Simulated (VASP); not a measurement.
# MoSe2 (P6_3/mmc) in VASP: a series of runs

Runs on MoSe2. Level: LDA. Tasks: single point.

All numbers are computed with VASP 6.6.1; they aren't measurements. Logs are shortened: lines on timing, memory, paths and dates and some standing lists are left out, and cuts for length are marked.

### Step 1. The cell of the first run

It takes space group P6_3/mmc (No. 194, hexagonal). Conventional cell: a = 3.183 Å, b = 3.183 Å, c = 12.863 Å, α = 90.00°, β = 90.00°, γ = 120.00°. Within 3.3 Å of Mo (site symmetry -6m2) lie 6 Se at 2.49 Å and 6 Mo at 3.18 Å. Within 3.4 Å of Se (site symmetry 3m) lie 3 Mo at 2.49 Å and 7 Se at 3.18 to 3.36 Å.

### Step 2. Single point, LDA (in-plane strain -0.02, then relaxed in part)

The input, INCAR:

```
ALGO     = Normal         # electronic algorithm
EDIFF    = 1E-6           # SCF threshold, eV
ENCUT    = 500            # plane-wave cutoff, eV
GGA      = CA             # functional
GGA_COMPAT= F            
ISIF     = 2              # what is computed and relaxed
ISMEAR   = 0              # smearing method
LASPH    = T              # aspherical terms in the spheres
LCHARG   = F              # write CHGCAR
LREAL    = F              # projectors in reciprocal space
LWAVE    = F              # write WAVECAR
NBANDS   = 35             # bands
NELM     = 120            # most SCF steps
PREC     = Accurate       # precision mode
SIGMA    = 0.01           # smearing width, eV
```

The input, KPOINTS:

```
k-points
0
Gamma
  6 6 2
```

The input, POSCAR:

```
MoSe2
1.0
    3.1834742685      0.0000000000      0.0000000000
   -1.5917371342      2.7569695888      0.0000000000
    0.0000000000      0.0000000000     12.8627156955
Mo Se
2 4
Direct
    0.3333333333      0.6666666667      0.2500000000
    0.6666666667      0.3333333333      0.7500000000
    0.3333333333      0.6666666667      0.6192463379
    0.6666666667      0.3333333333      0.1192463379
    0.3333333333      0.6666666667      0.8807536621
    0.6666666667      0.3333333333      0.3807536621
```

Potentials or basis: VASP PAW LDA potentials, release 64 (Mo_sv, Se).

The run is started by

```bash
cat potpaw_LDA.64/Mo_sv/POTCAR potpaw_LDA.64/Se/POTCAR > POTCAR
mpirun -np 1 vasp_std > vasp.out
```

OUTCAR:

```text
EDIFF = 1E-6
   ENCUT = 500
   GGA = CA
   ISIF = 2
   ISMEAR = 0
   LASPH = T
   LREAL = F
   NELM = 120
   PREC = Accurate

 ion  position               nearest neighbor table
   1  0.333  0.667  0.250-   4 2.49   6 2.49   4 2.49   6 2.49   4 2.49   6 2.49
   2  0.667  0.333  0.750-   3 2.49   5 2.49   3 2.49   5 2.49   3 2.49   5 2.49
   3  0.333  0.667  0.619-   2 2.49   2 2.49   2 2.49
   4  0.667  0.333  0.119-   1 2.49   1 2.49   1 2.49
   5  0.333  0.667  0.881-   2 2.49   2 2.49   2 2.49
   6  0.667  0.333  0.381-   1 2.49   1 2.49   1 2.49

  LATTYP: Found a hexagonal cell.
 ALAT       =     3.1834742685
 C/A-ratio  =     4.0404647912

  Lattice vectors:

 A1 = (   3.1834742685,   0.0000000000,   0.0000000000)
 A2 = (  -1.5917371342,   2.7569695888,   0.0000000000)
 A3 = (   0.0000000000,   0.0000000000,  12.8627156955)

Analysis of symmetry for initial positions (statically):
=====================================================================
 Subroutine PRICEL returns:
 Original cell was already a primitive cell.

 Routine SETGRP: Setting up the symmetry group for a
 hexagonal supercell.

 Subroutine GETGRP returns: Found 24 space group operations
 (whereof 12 operations were pure point group operations)
 out of a pool of 24 trial point group operations.

The static configuration has the point symmetry D_3d.
 The point group associated with its full space group is D_6h.

Analysis of symmetry for dynamics (positions and initial velocities):
=====================================================================
 Subroutine PRICEL returns:
 Original cell was already a primitive cell.

 Routine SETGRP: Setting up the symmetry group for a
 hexagonal supercell.

 Subroutine GETGRP returns: Found 24 space group operations
 (whereof 12 operations were pure point group operations)
 out of a pool of 24 trial point group operations.

The dynamic configuration has the point symmetry D_3d.
 The point group associated with its full space group is D_6h.

 Subroutine INISYM returns: Found 24 space group operations
 (whereof 12 operations are pure point group operations),
 and found     1 'primitive' translations

----------------------------------------------------------------------------------------

[... 88 lines left out ...]
   NELM   =    120;   NELMIN=  2; NELMDL= -5     # of ELM steps
   EDIFF  = 0.1E-05   stopping-criterion for ELM
   LREAL  =      F    real-space projection
   EDIFFG = 0.1E-04   stopping-criterion for IOM
   NSW    =      0    number of steps for IOM
   IBRION =     -1    ionic relax: 0-MD 1-quasi-New 2-CG
   NFREE  =      0    steps in history (QN), initial steepest desc. (CG)
   ISIF   =      2    stress and relaxation
   ISYM   =      2    0-nonsym 1-usesym 2-fastsym
   POTIM  = 0.5000    time-step for ionic-motion
   TEBEG  =    0.0;   TEEND  =   0.0 temperature during run
   PSTRESS=    0.0 pullay stress
   NELECT =      52.0000    total number of electrons
   NUPDOWN=      -1.0000    fix difference up-down
   EMIN   =  10.00;   EMAX   =-10.00  energy-range for DOS
   EFERMI =   0.00;   METHOD = LEGACY
   ISMEAR =     0;   SIGMA  =   0.01  broadening in eV -4-tet -1-fermi 0-gaus
   EFERMI_NEDOS =   21; number of points for ismear=-14 and -15
   IALGO  =     38    algorithm
   IMIX   =      4    mixing-type and parameters
     AMIX     =   0.40;   BMIX     =  1.00
     AMIX_MAG =   1.60;   BMIX_MAG =  1.00
  volume/ion in A,a.u.               =      18.82       126.97
  Fermi-wavevector in a.u.,A,eV,Ry     =   1.264311  2.389202 21.748675  1.598483
  Thomas-Fermi vector in A             =   2.397623
   LORBIT       =      0    0 simple, 1 ext, 2 COOP (PROOUT), +10 PAW based schemes
   GGA     = CA    functional components
   LHFCALC =     F    Hartree Fock is set to
   AEXX    =    0.0000 exact exchange contribution
   IVDW    =     0    specifies the selected vdW correction
   LEPSILON=     F    determine dielectric tensor
   LRPA    =     F    only Hartree local field effects (RPA)
 non-spin polarized calculation
 Gauss-broadening in eV      SIGMA  =   0.01
  energy-cutoff  :      500.00
  volume of cell :      112.89
 maximum number of plane-waves:      2878
 NGX is ok and might be reduce to    24

 number of electron      51.9999995 magnetization

 Free energy of the ion-electron system (eV)
  ---------------------------------------------------
  ext. energy  EPLUGINS =         0.00000000
  ---------------------------------------------------
  free energy    TOTEN  =       -45.18919928 eV

  energy without entropy =      -45.18919928  energy(sigma->0) =      -45.18919928

 E-fermi :   7.2353     XC(G=0): -11.2985

 val. band max:        7.0978732125   @ k =   0.0000   0.0000   0.0000
 cond. band min:       7.9404204684   @ k =   0.1667   0.1667   0.0000
 fundamental gap:      0.8425472559
 Fermi energy:         7.2352795330

 k-point     1 :       0.0000    0.0000    0.0000
  band No.  band energies     occupation
      1     -53.4800      2.00000
      2     -53.4800      2.00000
      3     -27.9236      2.00000
      4     -27.9235      2.00000
      5     -27.5969      2.00000
      6     -27.5969      2.00000
[... 521 lines left out ...]
     34      11.5415      0.00000
     35      13.7946      0.00000

------------------------ aborting loop because EDIFF is reached ----------------------------------------

  FORCE on cell =-STRESS in cart. coord.  units (eV):
  Direction    XX          YY          ZZ          XY          YZ          ZX
  --------------------------------------------------------------------------------------
  -------------------------------------------------------------------------------------
  Total        3.9554475      3.9554475      0.5264394      0.0000000      0.0000000     -0.0000000
  in kB       56.1358391     56.1358391      7.4712455      0.0000000      0.0000000     -0.0000000
  external PRESSURE =      39.9143079 kB  Pullay stress =       0.0000000 kB

 VOLUME and BASIS-vectors are now :
 -----------------------------------------------------------------------------
  energy-cutoff  :      500.00
  volume of cell :      112.89
      direct lattice vectors                 reciprocal lattice vectors
     3.183474268  0.000000000  0.000000000     0.314122219  0.181358547  0.000000000
    -1.591737134  2.756969589  0.000000000     0.000000000  0.362717095  0.000000000
     0.000000000  0.000000000 12.862715696     0.000000000  0.000000000  0.077744080

 POSITION                                       TOTAL-FORCE (eV/Angst)
 -----------------------------------------------------------------------------------
     -0.00000      1.83798      3.21568        -0.000000      0.000000      0.000000
      1.59174      0.91899      9.64704         0.000000     -0.000000      0.000000
     -0.00000      1.83798      7.96519        -0.000000     -0.000000     -0.079425
      1.59174      0.91899      1.53383        -0.000000      0.000000     -0.079425
     -0.00000      1.83798     11.32888         0.000000      0.000000      0.079425
      1.59174      0.91899      4.89753        -0.000000      0.000000      0.079425
 -----------------------------------------------------------------------------------
    total drift:                                0.000000     -0.000000      0.000000

  FREE ENERGIE OF THE ION-ELECTRON SYSTEM (eV)
  ---------------------------------------------------
  free  energy   TOTEN  =       -45.1891992846 eV

  energy  without entropy=      -45.1891992846  energy(sigma->0) =      -45.18919928
```

It took 80 s on 1 thread of Intel Xeon 8259CL, shared host; peak memory 0.2 GiB.

What came out:

| Property | Result |
| --- | --- |
| Free energy | -45.1892 eV |
| Pressure | 4.0 GPa |
| Largest force | 0.079 eV/Å |
| Band gap on the k mesh | 0.84 eV (least direct gap 1.68 eV) |

Forces in eV/Å, atoms in the order of the input:
```
Mo   0.000  0.000  0.000
Mo   0.000  0.000  0.000
Se   0.000  0.000 -0.079
Se   0.000  0.000 -0.079
Se   0.000  0.000  0.079
Se   0.000  0.000  0.079
```

Caveat: the cell differs from its parent crystal (in-plane strain -0.02, then relaxed in part); the cell stands under pressure.

### Step 3. Single point, LDA (in-plane strain -0.02)

The input, INCAR:

```
ALGO = Normal
EDIFF = 1E-6
ENCUT = 500
GGA_COMPAT = F
ISIF = 2
ISMEAR = 0
LASPH = T
LCHARG = T
LELF = T
LREAL = F
LVHAR = T
LWAVE = F
NBANDS = 35
NELM = 120
PREC = Accurate
SIGMA = 0.01
```

KPOINTS is that of step 2.

The input, POSCAR:

```
MoSe2
1.0
    3.1834742685      0.0000000000      0.0000000000
   -1.5917371342      2.7569695888      0.0000000000
    0.0000000000      0.0000000000     12.8933255943
Mo Se
2 4
Direct
    0.3333333333      0.6666666667      0.2500000000
    0.6666666667      0.3333333333      0.7500000000
    0.3333333333      0.6666666667      0.6199098052
    0.6666666667      0.3333333333      0.1199098052
    0.3333333333      0.6666666667      0.8800901948
    0.6666666667      0.3333333333      0.3800901948
```

Potentials or basis: VASP PAW LDA potentials, release 64 (Mo_sv, Se).

The run is started by

```bash
cat potpaw_LDA.64/Mo_sv/POTCAR potpaw_LDA.64/Se/POTCAR > POTCAR
mpirun -np 1 vasp_std > vasp.out
```

It took 85 s on 1 thread of Intel Xeon 8259CL, shared host; peak memory 0.2 GiB.

Results (log left out):

```yaml
Free_energy: -45.1869 eV
Pressure: 4.4 GPa
Largest_force: 0.167 eV/Å
Band_gap_on_the_k_mesh: 0.86 eV (least direct gap 1.72 eV)
```

Forces on the atoms (eV/Å):
```
Mo   0.000  0.000  0.000
Mo   0.000  0.000  0.000
Se   0.000  0.000 -0.167
Se   0.000  0.000 -0.167
Se   0.000  0.000  0.167
Se   0.000  0.000  0.167
```

Stress tensor (GPa, compression positive):
```
5.86 0.00 0.00
0.00 5.86 0.00
0.00 0.00 1.40
```

Levels at points of the mesh, in eV from the valence-band top:
```tsv
k point	band 22	band 23	band 24	band 25	band 26	band 27	band 28	band 29	band 30	band 31
(0.00, 0.00, 0.00)	-1.23	-1.19	-1.19	-0.84	0.00	2.95	2.95	3.03	3.03	3.12
(0.50, 0.00, 0.00)	-2.29	-1.08	-1.06	-0.78	-0.50	2.04	2.08	2.11	2.60	2.93
(0.00, 0.00, 0.50)	-1.21	-1.21	-1.21	-0.22	-0.22	2.97	2.97	2.97	2.97	3.25
(0.50, 0.00, 0.50)	-2.45	-1.06	-1.06	-0.64	-0.64	2.06	2.06	2.37	2.37	3.44
```

Caveat: the cell differs from its parent crystal (in-plane strain -0.02); the cell stands under pressure. A k mesh can miss the band edges.

### Step 4. Single point, LDA (film at in-plane strain -0.02)

The input, INCAR:

```
SYSTEM = MoSe2
ALGO     = Normal         ! electronic algorithm
EDIFF    = 1E-6           ! SCF threshold, eV
ENCUT    = 500            ! plane-wave cutoff, eV
GGA_COMPAT= .False.      
ISIF     = 2              ! what is computed and relaxed
ISMEAR   = 0              ! smearing method
LASPH    = .True.         ! aspherical terms in the spheres
LCHARG   = .False.        ! write CHGCAR
LREAL    = .False.        ! projectors in reciprocal space
LWAVE    = .False.        ! write WAVECAR
NBANDS   = 35             ! bands
NELM     = 120            ! most SCF steps
PREC     = Accurate       ! precision mode
SIGMA    = 0.01           ! smearing width, eV
```

The input, KPOINTS:

```
k-points
0
Gamma
  6 6 2
  0 0 0
```

The input, POSCAR:

```
MoSe2
1.0
    3.1834742685      0.0000000000      0.0000000000
   -1.5917371342      2.7569695888      0.0000000000
    0.0000000000      0.0000000000     12.8627156955
Mo Se
2 4
Direct
    0.3333333333      0.6666666667      0.2500000000
    0.6666666667      0.3333333333      0.7500000000
    0.3333333333      0.6666666667      0.6192463379
    0.6666666667      0.3333333333      0.1192463379
    0.3333333333      0.6666666667      0.8807536621
    0.6666666667      0.3333333333      0.3807536621
```

Potentials or basis: VASP PAW LDA potentials, release 64 (Mo_sv, Se).

The run is started by

```bash
cat potpaw_LDA.64/Mo_sv/POTCAR potpaw_LDA.64/Se/POTCAR > POTCAR
mpirun -np 1 vasp_std > vasp.out
```

OUTCAR:

```text
SYSTEM = MoSe2
   EDIFF = 1E-6
   ENCUT = 500
   ISIF = 2
   ISMEAR = 0
   LASPH = .True.
   LREAL = .False.
   NELM = 120
   PREC = Accurate

 ion  position               nearest neighbor table
   1  0.333  0.667  0.250-   4 2.49   6 2.49   4 2.49   6 2.49   4 2.49   6 2.49
   2  0.667  0.333  0.750-   3 2.49   5 2.49   3 2.49   5 2.49   3 2.49   5 2.49
   3  0.333  0.667  0.619-   2 2.49   2 2.49   2 2.49
   4  0.667  0.333  0.119-   1 2.49   1 2.49   1 2.49
   5  0.333  0.667  0.881-   2 2.49   2 2.49   2 2.49
   6  0.667  0.333  0.381-   1 2.49   1 2.49   1 2.49

  LATTYP: Found a hexagonal cell.
 ALAT       =     3.1834742685
 C/A-ratio  =     4.0404647912

  Lattice vectors:

 A1 = (   3.1834742685,   0.0000000000,   0.0000000000)
 A2 = (  -1.5917371342,   2.7569695888,   0.0000000000)
 A3 = (   0.0000000000,   0.0000000000,  12.8627156955)

Analysis of symmetry for initial positions (statically):
[... 171 lines left out ...]
  energy without entropy =      -45.18919928  energy(sigma->0) =      -45.18919928

 E-fermi :   7.2353     XC(G=0): -11.2985

 val. band max:        7.0978732125   @ k =   0.0000   0.0000   0.0000
 cond. band min:       7.9404204684   @ k =   0.1667   0.1667   0.0000
 fundamental gap:      0.8425472559
 Fermi energy:         7.2352795330

 k-point     1 :       0.0000    0.0000    0.0000
  band No.  band energies     occupation
      1     -53.4800      2.00000
      2     -53.4800      2.00000
      3     -27.9236      2.00000
      4     -27.9235      2.00000
      5     -27.5969      2.00000
      6     -27.5969      2.00000
[... 521 lines left out ...]
     34      11.5415      0.00000
     35      13.7946      0.00000

------------------------ aborting loop because EDIFF is reached ----------------------------------------

  FORCE on cell =-STRESS in cart. coord.  units (eV):
  Direction    XX          YY          ZZ          XY          YZ          ZX
  --------------------------------------------------------------------------------------
  -------------------------------------------------------------------------------------
  Total        3.9554475      3.9554475      0.5264394      0.0000000      0.0000000     -0.0000000
  in kB       56.1358391     56.1358391      7.4712455      0.0000000      0.0000000     -0.0000000
  external PRESSURE =      39.9143079 kB  Pullay stress =       0.0000000 kB

 VOLUME and BASIS-vectors are now :
 -----------------------------------------------------------------------------
  energy-cutoff  :      500.00
  volume of cell :      112.89
      direct lattice vectors                 reciprocal lattice vectors
     3.183474268  0.000000000  0.000000000     0.314122219  0.181358547  0.000000000
    -1.591737134  2.756969589  0.000000000     0.000000000  0.362717095  0.000000000
     0.000000000  0.000000000 12.862715696     0.000000000  0.000000000  0.077744080

 POSITION                                       TOTAL-FORCE (eV/Angst)
 -----------------------------------------------------------------------------------
     -0.00000      1.83798      3.21568        -0.000000      0.000000      0.000000
      1.59174      0.91899      9.64704         0.000000     -0.000000      0.000000
     -0.00000      1.83798      7.96519        -0.000000     -0.000000     -0.079425
      1.59174      0.91899      1.53383        -0.000000      0.000000     -0.079425
     -0.00000      1.83798     11.32888         0.000000      0.000000      0.079425
      1.59174      0.91899      4.89753        -0.000000      0.000000      0.079425
 -----------------------------------------------------------------------------------
    total drift:                                0.000000     -0.000000      0.000000

  FREE ENERGIE OF THE ION-ELECTRON SYSTEM (eV)
  ---------------------------------------------------
  free  energy   TOTEN  =       -45.1891992846 eV

  energy  without entropy=      -45.1891992846  energy(sigma->0) =      -45.18919928
```

OSZICAR:

```text
N       E                     dE             d eps       ncg     rms          rms(c)
DAV:   1     0.447422311737E+03    0.44742E+03   -0.27936E+04  1084   0.136E+03
DAV:   2    -0.223168202817E+02   -0.46974E+03   -0.45480E+03  1148   0.365E+02
DAV:   3    -0.466498021701E+02   -0.24333E+02   -0.23844E+02  1154   0.739E+01
DAV:   4    -0.470986316609E+02   -0.44883E+00   -0.44757E+00  1157   0.963E+00
DAV:   5    -0.471026005235E+02   -0.39689E-02   -0.39677E-02  1125   0.951E-01    0.290E+01
DAV:   6    -0.457826383263E+02    0.13200E+01   -0.73578E+00  1094   0.176E+01    0.756E+00
DAV:   7    -0.455401978305E+02    0.24244E+00   -0.46432E+00  1073   0.124E+01    0.753E+00
DAV:   8    -0.451920574431E+02    0.34814E+00   -0.81433E-01  1082   0.594E+00    0.175E+00
DAV:   9    -0.451935431696E+02   -0.14857E-02   -0.84896E-02  1070   0.133E+00    0.943E-01
DAV:  10    -0.451891518727E+02    0.43913E-02   -0.17611E-02  1055   0.880E-01    0.108E-01
DAV:  11    -0.451892286894E+02   -0.76817E-04   -0.10044E-03  1081   0.154E-01    0.511E-02
DAV:  12    -0.451891998936E+02    0.28796E-04   -0.88579E-05  1097   0.553E-02    0.268E-02
DAV:  13    -0.451891999641E+02   -0.70490E-07   -0.30604E-05  1101   0.274E-02    0.155E-02
DAV:  14    -0.451891992846E+02    0.67952E-06   -0.39249E-06   894   0.120E-02
   1 F= -.45189199E+02 E0= -.45189199E+02  d E =-.789108E-86
```

stdout:

```text
POSCAR found type information on POSCAR MoSe
 POSCAR found :  2 types and       6 ions
 scaLAPACK will be used
 LDA part: xc-table for (Slater(with rela. corr.)+CA(PZ))
 , standard interpolation
 POSCAR, INCAR and KPOINTS ok, starting setup
 FFT: planning ... GRIDC
 FFT: planning ... GRID_SOFT
 FFT: planning ... GRID
 WAVECAR not read
 entering main loop
```

Wall time 74 s (1 thread of Intel Xeon 8259CL, shared host); peak memory 0.2 GiB.

What came out:

```
Free energy            : -45.1892 eV
Pressure               : 4.0 GPa
Largest force          : 0.079 eV/Å
Band gap on the k mesh : 0.84 eV (least direct gap 1.68 eV)
```

Forces on the atoms (eV/Å):
```
Mo   0.000  0.000  0.000
Mo   0.000  0.000  0.000
Se   0.000  0.000 -0.079
Se   0.000  0.000 -0.079
Se   0.000  0.000  0.079
Se   0.000  0.000  0.079
```

Stress tensor (GPa, compression positive):
```
5.61 0.00 0.00
0.00 5.61 0.00
0.00 0.00 0.75
```

Caveat: the cell differs from its parent crystal (film at in-plane strain -0.02); the cell stands under pressure. A k mesh can miss the band edges.
